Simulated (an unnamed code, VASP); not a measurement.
# Al: VASP beside the unnamed code

```
Al
1.0
     4.04062    0.00000    0.00000
    -2.02031    4.51755    0.00000
     0.00000    0.00000   25.84213
Al
13
Cartesian
  2.0203 1.8070 7.5000
  0.0000 3.6140 8.4035
  0.0000 0.9035 9.3070
  2.0203 2.7105 10.2105
  2.0203 0.0000 11.1140
  0.0000 1.8070 12.0176
  2.0203 3.6140 12.9211
  2.0203 0.9035 13.8246
  0.0000 2.7105 14.7281
  0.0000 0.0000 15.6316
  2.0203 1.8070 16.5351
  0.0000 3.6140 17.4386
  0.0000 0.9035 18.3421
```

Alike in both runs: task single point; functional PBE; k mesh 1 × 8 × 1; occupations gaussian, width 0.1 eV; no spin polarisation.

|  | VASP | unnamed code |
| --- | --- | --- |
| version | VASP 6.6.1 | unnamed code |
| potentials or method | VASP PAW PBE potentials, release 64 (Al) | scalar-relativistic, plane waves, PAW |
| plane-wave cutoff (eV) | 520 | 420 |
| valence electrons in the cell | 39 | 39 |

```tsv
	VASP	unnamed code	unnamed code less VASP
gap on the k mesh at the Fermi level (eV)	none	none	-
rms of the force components (eV/Å)	0.194	0.193	-0.0004
work function, face that differs most (eV)	4.31	4.31	-0.004
```

Atom by atom the forces differ by 0.001 eV/Å (rms over components). A gap of «none» marks a metal or a gap that the smearing closes. With one functional, cell and mesh, what is left measures potentials, basis and numerics.

Time and hardware:

- unnamed code: 7.2 s of wall time on 1 thread of an AMD EPYC 7R43 (Zen 3), started by `dft run input.yaml --threads 1 --pin off --max-ram 2560MiB --backend cpu --events-out ev --progress --plain --runs-dir out`.

Each time is that of a single run on a host shared with other jobs, which can slow it. A time includes anything else that the run computed. The unnamed code was a development build. These times show the scale of the cost.
